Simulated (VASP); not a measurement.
# CsBr (Pm-3m) in VASP: density of states with PBE

Aim: the density of states of CsBr with PBE.

Program: VASP 6.6.1. These are calculated values, not measurements. Logs are shortened: lines on timing, memory, paths and dates and some standing lists are left out, and cuts for length are marked.

## (1) The cell of the first run

Symmetry: Pm-3m, No. 221, cubic system. Conventional cell: a = 4.389 Å, b = 4.389 Å, c = 4.389 Å, α = 90.00°, β = 90.00°, γ = 90.00°. Cs (site symmetry m-3m) has 8 Br at 3.80 Å and 6 Cs at 4.39 Å within 5.0 Å. Br (site symmetry m-3m) has 8 Cs at 3.80 Å and 6 Br at 4.39 Å within 5.0 Å.

## (2) Density of states, PBE, non-collinear spin, zero start, spin-orbit coupling

File POSCAR:

```
CsBr
1.0
    4.3893097666      0.0000000000      0.0000000000
    0.0000000000      4.3893097666      0.0000000000
    0.0000000000      0.0000000000      4.3893097666
Cs Br
1 1
Direct
    0.0000000000      0.0000000000      0.0000000000
    0.5000000000      0.5000000000      0.5000000000
```

File INCAR.step1:

```
ALGO = Normal ; EDIFF = 1E-6
ENCUT = 400 ; GGA = PE
GGA_COMPAT = F ; ISIF = 2
ISMEAR = 0 ; LASPH = T
LCHARG = T ; LNONCOLLINEAR = T
LORBIT = 11 ; LORBMOM = T
LREAL = F ; LSORBIT = T
LWAVE = F ; MAGMOM = 0 0 0 0 0 0
NBANDS = 28 ; NEDOS = 2001
NELM = 200 ; PREC = Accurate
SIGMA = 0.02
```

File KPOINTS.step1:

```
k-points
0
Gamma
  6 6 6
```

File INCAR.step2:

```
ALGO = Normal ; EDIFF = 1E-6
ENCUT = 400 ; GGA = PE
GGA_COMPAT = F ; ICHARG = 11
ISIF = 2 ; ISMEAR = -5
LASPH = T ; LCHARG = F
LNONCOLLINEAR = T ; LORBIT = 10
LORBMOM = T ; LREAL = F
LSORBIT = T ; LWAVE = F
MAGMOM = 0 0 0 0 0 0 ; NEDOS = 2001
NELM = 200 ; PREC = Accurate
SIGMA = 0.02
```

File KPOINTS.step2:

```
k-points
0
Gamma
  9 9 9
```

Potentials or basis: VASP PAW PBE potentials, release 64 (Cs_sv, Br).

Run with:

```bash
> cat potpaw_PBE.64/Cs_sv/POTCAR potpaw_PBE.64/Br/POTCAR > POTCAR
> cp INCAR.step1 INCAR
> cp KPOINTS.step1 KPOINTS
> mpirun -np 1 vasp_ncl > vasp.out
> cp INCAR.step2 INCAR
> cp KPOINTS.step2 KPOINTS
> mpirun -np 1 vasp_ncl > vasp.out
```

OUTCAR:

```text
EDIFF = 1E-6
   ENCUT = 400
   GGA = PE
   ICHARG = 11
   ISIF = 2
   ISMEAR = -5
   LASPH = T
   LNONCOLLINEAR = T
   LORBIT = 10
   LREAL = F
   LSORBIT = T
   NELM = 200
   PREC = Accurate

 ion  position               nearest neighbor table
   1  0.000  0.000  0.000-
   2  0.500  0.500  0.500-

  LATTYP: Found a simple cubic cell.
 ALAT       =     4.3893097666

  Lattice vectors:

 A1 = (   4.3893097666,   0.0000000000,   0.0000000000)
 A2 = (   0.0000000000,   4.3893097666,   0.0000000000)
 A3 = (   0.0000000000,   0.0000000000,   4.3893097666)

Analysis of symmetry for initial positions (statically):
=====================================================================
 Subroutine PRICEL returns:
 Original cell was already a primitive cell.

 Routine SETGRP: Setting up the symmetry group for a
 simple cubic supercell.

 Subroutine GETGRP returns: Found 48 space group operations
 (whereof 48 operations were pure point group operations)
 out of a pool of 48 trial point group operations.

The static configuration has the point symmetry O_h .

Analysis of symmetry for dynamics (positions and initial velocities):
=====================================================================
 Subroutine PRICEL returns:
 Original cell was already a primitive cell.

 Routine SETGRP: Setting up the symmetry group for a
 simple cubic supercell.

 Subroutine GETGRP returns: Found 48 space group operations
 (whereof 48 operations were pure point group operations)
 out of a pool of 48 trial point group operations.

The dynamic configuration has the point symmetry O_h .

Analysis of structural, dynamic, and magnetic symmetry:
=====================================================================
 Subroutine PRICEL returns:
 Original cell was already a primitive cell.

 Routine SETGRP: Setting up the symmetry group for a
 simple cubic supercell.

 Subroutine GETGRP returns: Found 48 space group operations
 (whereof 48 operations were pure point group operations)
 out of a pool of 48 trial point group operations.

The overall configuration has the point symmetry O_h .

 Subroutine INISYM returns: Found 48 space group operations
 (whereof 48 operations are pure point group operations),
 and found     1 'primitive' translations

----------------------------------------------------------------------------------------

                                     Primitive cell

  volume of cell :      84.5646

  direct lattice vectors                    reciprocal lattice vectors
     4.389309767  0.000000000  0.000000000     0.227826254  0.000000000  0.000000000
     0.000000000  4.389309767  0.000000000     0.000000000  0.227826254  0.000000000
     0.000000000  0.000000000  4.389309767     0.000000000  0.000000000  0.227826254

  length of vectors
     4.389309767  4.389309767  4.389309767     0.227826254  0.227826254  0.227826254

  position of ions in fractional coordinates (direct lattice)
     0.000000000  0.000000000  0.000000000
     0.500000000  0.500000000  0.500000000

  ion indices of the primitive-cell ions
   primitive index   ion index
                 1           1
                 2           2

----------------------------------------------------------------------------------------

 KPOINTS: k-points

Automatic generation of k-mesh.
 Grid dimensions read from file:
 generate k-points for:    9    9    9

 Generating k-lattice:

  Cartesian coordinates                     Fractional coordinates (reciprocal lattice)
     0.025314028  0.000000000  0.000000000     0.111111111  0.000000000  0.000000000
     0.000000000  0.025314028  0.000000000     0.000000000  0.111111111  0.000000000
     0.000000000  0.000000000  0.025314028     0.000000000  0.000000000  0.111111111

  Length of vectors
     0.025314028  0.025314028  0.025314028

[... 82 lines left out ...]
   AEXX    =    0.0000 exact exchange contribution
   IVDW    =     0    specifies the selected vdW correction
   LEPSILON=     F    determine dielectric tensor
   LRPA    =     F    only Hartree local field effects (RPA)
 Fermi weights with tetrahedron method with Bloechl corrections
  energy-cutoff  :      400.00
  volume of cell :       84.56
 maximum number of plane-waves:      3124
 NGX is ok and might be reduce to    30

 number of electron      16.0000006 magnetization      -0.0000000      0.0000000     -0.0000000

 Free energy of the ion-electron system (eV)
  ---------------------------------------------------
  ext. energy  EPLUGINS =         0.00000000
  ---------------------------------------------------
  free energy    TOTEN  =        -6.21238578 eV

  energy without entropy =       -6.21238578  energy(sigma->0) =       -6.21238578

 E-fermi :  -0.4764     XC(G=0):  -7.7633

 val. band max:       -0.4768471109   @ k =   0.0000   0.0000   0.0000
 cond. band min:       3.6136667359   @ k =   0.0000   0.0000   0.0000
 fundamental gap:      4.0905138468
 Fermi energy:        -0.4764134591

 k-point     1 :       0.0000    0.0000    0.0000
  band No.  band energies     occupation
      1     -20.5226      1.00000
      2     -20.5226      1.00000
      3     -12.9209      1.00000
      4     -12.9209      1.00000
      5      -8.2274      1.00000
      6      -8.2274      1.00000
[... 637 lines left out ...]
     23       6.8975      0.00000
     24       6.8975      0.00000

 [... further k-points ...]
[... 5 lines left out ...]
  --------------------------------------------------------------------------------------
  -------------------------------------------------------------------------------------
  Total        0.0107092      0.0107092      0.0107092      0.0000000     -0.0000000     -0.0000000
  in kB        0.2028983      0.2028983      0.2028983      0.0000000     -0.0000000     -0.0000000
  external PRESSURE =       0.2028983 kB  Pullay stress =       0.0000000 kB

 VOLUME and BASIS-vectors are now :
 -----------------------------------------------------------------------------
  energy-cutoff  :      400.00
  volume of cell :       84.56
      direct lattice vectors                 reciprocal lattice vectors
     4.389309767  0.000000000  0.000000000     0.227826254  0.000000000  0.000000000
     0.000000000  4.389309767  0.000000000     0.000000000  0.227826254  0.000000000
     0.000000000  0.000000000  4.389309767     0.000000000  0.000000000  0.227826254

 POSITION                                       TOTAL-FORCE (eV/Angst)
 -----------------------------------------------------------------------------------
      0.00000      0.00000      0.00000         0.000000      0.000000      0.000000
      2.19465      2.19465      2.19465         0.000000      0.000000      0.000000
 -----------------------------------------------------------------------------------
    total drift:                                0.000000      0.000000      0.000000

  FREE ENERGIE OF THE ION-ELECTRON SYSTEM (eV)
  ---------------------------------------------------
  free  energy   TOTEN  =        -6.2123857846 eV

  energy  without entropy=       -6.2123857846  energy(sigma->0) =       -6.21238578

 orbital moment (x)

 # of ion     p       d       tot
 ----------------------------------------
  1         0.000   0.000   0.000
  2        -0.000  -0.000  -0.000
 ----------------------------------------
           -0.000   0.000   0.000

 orbital moment (y)

 # of ion     p       d       tot
 ----------------------------------------
  1         0.000   0.000   0.000
  2         0.000   0.000   0.000
 ----------------------------------------
            0.000   0.000   0.000

 orbital moment (z)

 # of ion     p       d       tot
 ----------------------------------------
  1         0.000   0.000   0.000
  2         0.000   0.000   0.000
 ----------------------------------------
            0.000   0.000   0.000

 Spin-Orbit-Coupling matrix elements

 Ion:    1  E_soc:     -0.3255896
 l=   1
     0.0000000    -0.0542243    -0.0542243
    -0.0542243     0.0000000    -0.0542243
    -0.0542243    -0.0542243     0.0000000
 l=   2
     0.0000000    -0.0000136     0.0000000    -0.0000136    -0.0000270
    -0.0000136     0.0000000    -0.0000203    -0.0000136    -0.0000068
     0.0000000    -0.0000203     0.0000000    -0.0000203     0.0000000
    -0.0000136    -0.0000136    -0.0000203     0.0000000    -0.0000068
    -0.0000270    -0.0000068     0.0000000    -0.0000068     0.0000000
 l=   3
     0.0000000     0.0000000     0.0000000     0.0000000     0.0000000     0.0000000     0.0000000
     0.0000000     0.0000000     0.0000000     0.0000000     0.0000000     0.0000000     0.0000000
     0.0000000     0.0000000     0.0000000     0.0000000     0.0000000     0.0000000     0.0000000
     0.0000000     0.0000000     0.0000000     0.0000000     0.0000000     0.0000000     0.0000000
     0.0000000     0.0000000     0.0000000     0.0000000     0.0000000     0.0000000     0.0000000
     0.0000000     0.0000000     0.0000000     0.0000000     0.0000000     0.0000000     0.0000000
     0.0000000     0.0000000     0.0000000     0.0000000     0.0000000     0.0000000     0.0000000

 Ion:    2  E_soc:     -0.0525842
 l=   1
     0.0000000    -0.0087634    -0.0087634
    -0.0087634     0.0000000    -0.0087634
    -0.0087634    -0.0087634     0.0000000
 l=   2
     0.0000000    -0.0000002     0.0000000    -0.0000002    -0.0000004
    -0.0000002     0.0000000    -0.0000003    -0.0000002    -0.0000001
     0.0000000    -0.0000003     0.0000000    -0.0000003     0.0000000
    -0.0000002    -0.0000002    -0.0000003     0.0000000    -0.0000001
    -0.0000004    -0.0000001     0.0000000    -0.0000001     0.0000000
 l=   3
     0.0000000     0.0000000     0.0000000     0.0000000     0.0000000     0.0000000     0.0000000
     0.0000000     0.0000000     0.0000000     0.0000000     0.0000000     0.0000000     0.0000000
     0.0000000     0.0000000     0.0000000     0.0000000     0.0000000     0.0000000     0.0000000
     0.0000000     0.0000000     0.0000000     0.0000000     0.0000000     0.0000000     0.0000000
     0.0000000     0.0000000     0.0000000     0.0000000     0.0000000     0.0000000     0.0000000
     0.0000000     0.0000000     0.0000000     0.0000000     0.0000000     0.0000000     0.0000000
     0.0000000     0.0000000     0.0000000     0.0000000     0.0000000     0.0000000     0.0000000

 total charge

# of ion       s       p       d       tot
------------------------------------------
    1        1.843   4.707   0.025   6.575
    2        1.601   3.275   0.001   4.878
--------------------------------------------------
tot          3.445   7.982   0.027  11.453

 magnetization (x)

# of ion       s       p       d       tot
------------------------------------------
    1        0.000   0.000  -0.000   0.000
    2       -0.000   0.000   0.000   0.000
--------------------------------------------------
tot          0.000   0.000  -0.000   0.000

 magnetization (y)

# of ion       s       p       d       tot
------------------------------------------
    1        0.000   0.000  -0.000   0.000
    2        0.000   0.000  -0.000   0.000
--------------------------------------------------
tot          0.000   0.000  -0.000   0.000

 magnetization (z)

# of ion       s       p       d       tot
------------------------------------------
    1       -0.000   0.000  -0.000  -0.000
    2        0.000   0.000   0.000   0.000
--------------------------------------------------
tot         -0.000   0.000  -0.000  -0.000
```

Run time: 2.2 min. Hardware: 1 thread of Intel Xeon Platinum 8259CL at 2.50GHz (Skylake/Cascade Lake), shared host; peak memory 0.29 GiB.

Results:

- Net moment: 0.00 μB per cell
- Valence electrons inside the program's atomic spheres: Cs 6.58; Br 4.88

Moments on the atoms (μB; x, y, z):
```
Cs  0.00 0.00 0.00
Br  0.00 0.00 0.00
```
